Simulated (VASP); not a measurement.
# LaWO4 (P1) in VASP: single point with PBE

Aim: the single point of LaWO4 with PBE.

Program: VASP 6.6.1. These are calculated values, not measurements. Logs are shortened: lines on timing, memory, paths and dates and some standing lists are left out, and cuts for length are marked.

## (1) The cell of the first run

The typed cell holds 12 atoms: a = 5.566 Å, b = 5.569 Å, c = 7.301 Å, α = 67.56°, β = 67.59°, γ = 89.99°.

## (2) Single point, PBE

Input file INCAR:

```
ALGO     = Normal         # electronic algorithm
EDIFF    = 1E-6           # SCF threshold, eV
ENCUT    = 1000           # plane-wave cutoff, eV
GGA      = PE             # functional
GGA_COMPAT= False        
ISIF     = 2              # what is computed and relaxed
ISMEAR   = 0              # smearing method
LASPH    = True           # aspherical terms in the spheres
LCHARG   = False          # write CHGCAR
LMAXMIX  = 6              # l up to which the mixer works
LREAL    = False          # projectors in reciprocal space
LWAVE    = False          # write WAVECAR
NBANDS   = 61             # bands
NELM     = 200            # most SCF steps
PREC     = Accurate       # precision mode
SIGMA    = 0.1            # smearing width, eV
```

Input file KPOINTS:

```
k-points
0
Gamma
  3 3 3
```

Input file POSCAR:

```
LaWO4
1.0
    0.0005830000      5.5662100000      0.0002200000
    5.5688450000      0.0005830000     -0.0010490000
    2.7858720000      2.7831540000     -6.1477960000
W La O
2 2 8
Direct
    0.3772635181      0.1270860289      0.7478723570
    0.6295923638      0.8777393818      0.2477606221
    0.8699213951      0.6276461432      0.7420293357
    0.1236010956      0.3857867963      0.2540974850
    0.2215207119      0.3629872975      0.5733184642
    0.8283284125      0.2276059721      0.0965018152
    0.7024798798      0.0308129318      0.5833365686
    0.5476983261      0.7105584938      0.1110124861
    0.7570651872      0.6203687518      0.4270419493
    0.1324238774      0.8226916469      0.9187904299
    0.2874352557      0.9479237009      0.4083508730
    0.4033664163      0.3091927327      0.9061343931
```

Potentials or basis: VASP PAW PBE potentials, release 64 (W_sv, La, O_h).

Command:

```
cat potpaw_PBE.64/W_sv/POTCAR potpaw_PBE.64/La/POTCAR potpaw_PBE.64/O_h/POTCAR > POTCAR
mpirun -np 1 vasp_std > vasp.out
```

OUTCAR:

```text
EDIFF = 1E-6
   ENCUT = 1000
   GGA = PE
   ISIF = 2
   ISMEAR = 0
   LASPH = True
   LREAL = False
   NELM = 200
   PREC = Accurate

 ion  position               nearest neighbor table
   1  0.377  0.127  0.748-  10 1.84  12 1.85   5 1.91   7 1.96
   2  0.630  0.878  0.248-   8 1.77   9 1.88   6 1.91  11 1.95
   3  0.870  0.628  0.742-   7 2.47
   4  0.124  0.386  0.254-   5 2.55   8 2.57  11 2.59   9 2.60
   5  0.222  0.363  0.573-   1 1.91   4 2.55
   6  0.828  0.228  0.097-   2 1.91
   7  0.702  0.031  0.583-   1 1.96   3 2.47
   8  0.548  0.711  0.111-   2 1.77   4 2.57
   9  0.757  0.620  0.427-   2 1.88   4 2.60
  10  0.132  0.823  0.919-   1 1.84
  11  0.287  0.948  0.408-   2 1.95   4 2.59
  12  0.403  0.309  0.906-   1 1.85

  LATTYP: Found a triclinic cell.
 ALAT       =     5.5688451293
 B/A-ratio  =     1.4140270500
 C/A-ratio  =     1.3106199482
 COS(alpha) =     0.0000778683
 COS(beta)  =     0.3811016785
 COS(gamma) =     0.7073480823

  Lattice vectors:

 A1 = (   5.5688450000,   0.0005830000,  -0.0010490000)
 A2 = (   5.5694280000,   5.5667930000,  -0.0008290000)
 A3 = (   2.7829730000,  -2.7825710000,   6.1467470000)

Analysis of symmetry for initial positions (statically):
=====================================================================
 Subroutine PRICEL returns:
 Original cell was already a primitive cell.

 Routine SETGRP: Setting up the symmetry group for a
 triclinic supercell.

 Subroutine GETGRP returns: Found  1 space group operations
 (whereof  1 operations were pure point group operations)
 out of a pool of  2 trial point group operations.

The static configuration has the point symmetry C_1 .

Analysis of symmetry for dynamics (positions and initial velocities):
=====================================================================
 Subroutine PRICEL returns:
 Original cell was already a primitive cell.

 Routine SETGRP: Setting up the symmetry group for a
 triclinic supercell.

 Subroutine GETGRP returns: Found  1 space group operations
 (whereof  1 operations were pure point group operations)
 out of a pool of  2 trial point group operations.

The dynamic configuration has the point symmetry C_1 .

 Subroutine INISYM returns: Found  1 space group operations
 (whereof  1 operations are pure point group operations),
 and found     1 'primitive' translations

----------------------------------------------------------------------------------------

                                     Primitive cell

  volume of cell :     190.5526

  direct lattice vectors                    reciprocal lattice vectors
     0.000583000  5.566210000  0.000220000    -0.000003488  0.179652243  0.081328356
     5.568845000  0.000583000 -0.001049000     0.179585779 -0.000022026  0.081369273
     2.785872000  2.783154000 -6.147796000    -0.000030643  0.000006433 -0.162670893

  length of vectors
     5.566210035  5.568845129  7.300850954     0.197203524  0.197159862  0.162670896

  position of ions in fractional coordinates (direct lattice)
     0.377263518  0.127086029  0.747872357
     0.629592364  0.877739382  0.247760622
     0.869921395  0.627646143  0.742029336
     0.123601096  0.385786796  0.254097485
     0.221520712  0.362987297  0.573318464
     0.828328412  0.227605972  0.096501815
     0.702479880  0.030812932  0.583336569
     0.547698326  0.710558494  0.111012486
     0.757065187  0.620368752  0.427041949
     0.132423877  0.822691647  0.918790430
     0.287435256  0.947923701  0.408350873
     0.403366416  0.309192733  0.906134393

  ion indices of the primitive-cell ions
   primitive index   ion index
                 1           1
                 2           2
                 3           3
                 4           4
                 5           5
                 6           6
                 7           7
                 8           8
                 9           9
                10          10
                11          11
                12          12

----------------------------------------------------------------------------------------

 KPOINTS: k-points

Automatic generation of k-mesh.
 Grid dimensions read from file:
 generate k-points for:    3    3    3

 Generating k-lattice:

  Cartesian coordinates                     Fractional coordinates (reciprocal lattice)
    -0.000001163  0.059884081  0.027109452     0.333333333  0.000000000  0.000000000
     0.059861926 -0.000007342  0.027123091     0.000000000  0.333333333  0.000000000
    -0.000010214  0.000002144 -0.054223631     0.000000000  0.000000000  0.333333333

  Length of vectors
     0.065734508  0.065719954  0.054223632

  Shift w.r.t. Gamma in fractional coordinates (k-lattice)
     0.000000000  0.000000000  0.000000000

 Subroutine IBZKPT returns following result:
 ===========================================

 Found     14 irreducible k-points:

 Following reciprocal coordinates:
            Coordinates               Weight
  0.000000  0.000000  0.000000      1.000000
  0.333333  0.000000  0.000000      2.000000
  0.000000  0.333333  0.000000      2.000000
  0.333333  0.333333 -0.000000      2.000000
 -0.333333  0.333333 -0.000000      2.000000
 -0.000000  0.000000  0.333333      2.000000
  0.333333 -0.000000  0.333333      2.000000
 -0.333333  0.000000  0.333333      2.000000
  0.000000  0.333333  0.333333      2.000000
  0.333333  0.333333  0.333333      2.000000
 -0.333333  0.333333  0.333333      2.000000
  0.000000 -0.333333  0.333333      2.000000
  0.333333 -0.333333  0.333333      2.000000
 -0.333333 -0.333333  0.333333      2.000000
   k-points           NKPTS =     14   k-points in BZ     NKDIM =     14   number of bands    NBANDS=     61
   number of dos      NEDOS =    301   number of ions     NIONS =     12
   total plane-waves  NPLWV = 288000
   dimension x,y,z NGX =    60 NGY =   60 NGZ =   80
   dimension x,y,z NGXF=   120 NGYF=  120 NGZF=  160
   ions per type =               2   2   8
   NGX,Y,Z   is equivalent  to a cutoff of  17.92, 17.91, 18.22 a.u.
   NGXF,Y,Z  is equivalent  to a cutoff of  35.84, 35.82, 36.43 a.u.
 SYSTEM =  unknown system
   PREC   = accura    normal or accurate (medium, high low for compatibility)
   ISTART =      0    job   : 0-new  1-cont  2-samecut
   ICHARG =      2    charge: 1-file 2-atom 10-const
   ISPIN  =      1    spin polarized calculation?
   LNONCOLLINEAR =      F non collinear calculations
   LSORBIT =      F    spin-orbit coupling
   LASPH  =      T    aspherical Exc in radial PAW
   ENCUT  = 1000.0 eV  73.50 Ry    8.57 a.u.  14.35 14.36 18.82*2*pi/ulx,y,z
   NELM   =    200;   NELMIN=  2; NELMDL= -5     # of ELM steps
   EDIFF  = 0.1E-05   stopping-criterion for ELM
   LREAL  =      F    real-space projection
   EDIFFG = 0.1E-04   stopping-criterion for IOM
   NSW    =      0    number of steps for IOM
   IBRION =     -1    ionic relax: 0-MD 1-quasi-New 2-CG
   NFREE  =      0    steps in history (QN), initial steepest desc. (CG)
   ISIF   =      2    stress and relaxation
   ISYM   =      2    0-nonsym 1-usesym 2-fastsym
   POTIM  = 0.5000    time-step for ionic-motion
   TEBEG  =    0.0;   TEEND  =   0.0 temperature during run
   PSTRESS=    0.0 pullay stress
   NELECT =      98.0000    total number of electrons
   NUPDOWN=      -1.0000    fix difference up-down
   EMIN   =  10.00;   EMAX   =-10.00  energy-range for DOS
   EFERMI =   0.00;   METHOD = LEGACY
   ISMEAR =     0;   SIGMA  =   0.10  broadening in eV -4-tet -1-fermi 0-gaus
   EFERMI_NEDOS =   21; number of points for ismear=-14 and -15
   IALGO  =     38    algorithm
   IMIX   =      4    mixing-type and parameters
     AMIX     =   0.40;   BMIX     =  1.00
     AMIX_MAG =   1.60;   BMIX_MAG =  1.00
  volume/ion in A,a.u.               =      15.88       107.16
  Fermi-wavevector in a.u.,A,eV,Ry     =   1.311632  2.478624 23.407160  1.720378
  Thomas-Fermi vector in A             =   2.442080
   LORBIT       =      0    0 simple, 1 ext, 2 COOP (PROOUT), +10 PAW based schemes
   GGA     = PE    functional components
   LHFCALC =     F    Hartree Fock is set to
   AEXX    =    0.0000 exact exchange contribution
   IVDW    =     0    specifies the selected vdW correction
   LEPSILON=     F    determine dielectric tensor
   LRPA    =     F    only Hartree local field effects (RPA)
 non-spin polarized calculation
 Gauss-broadening in eV      SIGMA  =   0.10
  energy-cutoff  :     1000.00
  volume of cell :      190.55
 maximum number of plane-waves:     13716
 NGX is ok and might be reduce to    60
   NGX = 29   NGY = 29   NGZ = 37

 number of electron      98.0000001 magnetization

 Free energy of the ion-electron system (eV)
  ---------------------------------------------------
  ext. energy  EPLUGINS =         0.00000000
  ---------------------------------------------------
  free energy    TOTEN  =      -105.87867009 eV

  energy without entropy =     -105.81253005  energy(sigma->0) =     -105.84560007

 E-fermi :   7.4907     XC(G=0): -10.0500

 val. band max:        7.4884500020   @ k =   0.0000   0.3333   0.0000
 cond. band min:       7.5199240922   @ k =  -0.3333  -0.3333   0.3333
 fundamental gap:      0.0314740903
 Fermi energy:         7.4907428160

 k-point     1 :       0.0000    0.0000    0.0000
  band No.  band energies     occupation
      1     -69.4762      2.00000
      2     -69.4558      2.00000
      3     -34.0091      2.00000
      4     -33.9307      2.00000
      5     -33.7890      2.00000
      6     -33.7060      2.00000
[... 53 lines left out ...]
     60       8.4835      0.00000
     61       8.5320      0.00000

 k-point     2 :       0.3333    0.0000    0.0000
  band No.  band energies     occupation
      1     -69.4762      2.00000
      2     -69.4558      2.00000
      3     -34.0091      2.00000
      4     -33.9307      2.00000
      5     -33.7891      2.00000
      6     -33.7061      2.00000
[... 766 lines left out ...]
      5     -33.7891      2.00000
      6     -33.7061      2.00000
[... 53 lines left out ...]
     60       8.4999      0.00000
     61       8.5493      0.00000

------------------------ aborting loop because EDIFF is reached ----------------------------------------

  FORCE on cell =-STRESS in cart. coord.  units (eV):
  Direction    XX          YY          ZZ          XY          YZ          ZX
  --------------------------------------------------------------------------------------
  -------------------------------------------------------------------------------------
  Total       -7.6400530    -10.5395361    -11.6073485      4.0357812     -1.7472429     -1.8346061
  in kB      -64.2380123    -88.6170352    -97.5952639     33.9330841    -14.6909204    -15.4254750
  external PRESSURE =     -83.4834371 kB  Pullay stress =       0.0000000 kB

 VOLUME and BASIS-vectors are now :
 -----------------------------------------------------------------------------
  energy-cutoff  :     1000.00
  volume of cell :      190.55
      direct lattice vectors                 reciprocal lattice vectors
     0.000583000  5.566210000  0.000220000    -0.000003488  0.179652243  0.081328356
     5.568845000  0.000583000 -0.001049000     0.179585779 -0.000022026  0.081369273
     2.785872000  2.783154000 -6.147796000    -0.000030643  0.000006433 -0.162670893

 POSITION                                       TOTAL-FORCE (eV/Angst)
 -----------------------------------------------------------------------------------
      2.79142      4.18145     -4.59782         0.662618     -0.020234      2.048959
      5.57859      4.19451     -1.52396         3.096942      0.046269     -2.111382
      5.56297      6.90771     -4.56231        -0.056873      0.296491      0.158075
      2.85634      1.39541     -1.56252        -0.526375     -0.216127     -0.256933
      3.61874      2.82888     -3.52498        -0.424414      0.142186     -0.965787
      1.53683      4.87936     -0.59333        -0.767185     -0.164327     -0.468574
      1.79710      5.53368     -3.58611         0.798203     -0.674056     -1.123826
      4.26658      3.35798     -0.68311        -1.779367     -1.289872      1.592290
      4.64486      5.40287     -2.62585         0.027611      0.720494      0.484372
      7.14115      3.29471     -5.64937        -0.610295     -0.179102     -0.204714
      6.41662      2.73698     -2.51139        -0.478819      0.678096      0.790277
      4.24646      4.76731     -5.57096         0.057953      0.660183      0.057243
 -----------------------------------------------------------------------------------
    total drift:                               -0.000327     -0.000427     -0.001473

  FREE ENERGIE OF THE ION-ELECTRON SYSTEM (eV)
  ---------------------------------------------------
  free  energy   TOTEN  =      -105.8786700948 eV

  energy  without entropy=     -105.8125300452  energy(sigma->0) =     -105.84560007
```

Run time: 17 min. Hardware: 1 thread of Intel Xeon Platinum 8488C (Sapphire Rapids), shared host; peak memory 0.87 GiB.

Results:

```
Free energy            : -105.8787 eV
Pressure               : -8.3 GPa
Largest force          : 3.748 eV/Å
Band gap on the k mesh : zero (bands 49 and 50 overlap by 0.12 eV)
```

Forces on the atoms (eV/Å):
```
W    0.663 -0.020  2.049
W    3.097  0.046 -2.111
La  -0.057  0.296  0.158
La  -0.526 -0.216 -0.257
O   -0.424  0.142 -0.966
O   -0.767 -0.164 -0.469
O    0.798 -0.674 -1.124
O   -1.779 -1.290  1.592
O    0.028  0.720  0.484
O   -0.610 -0.179 -0.205
O   -0.479  0.678  0.790
O    0.058  0.660  0.057
```

Caveat: the k points lie up to 0.41 Å⁻¹ apart; spin-orbit coupling is left out, which moves the levels of the heavy elements; forces of over 1 eV/Å act on the atoms, so gaps and moduli don't describe the material at rest.

The gap in the log of VASP goes by the Fermi energy; the results here count the filled bands.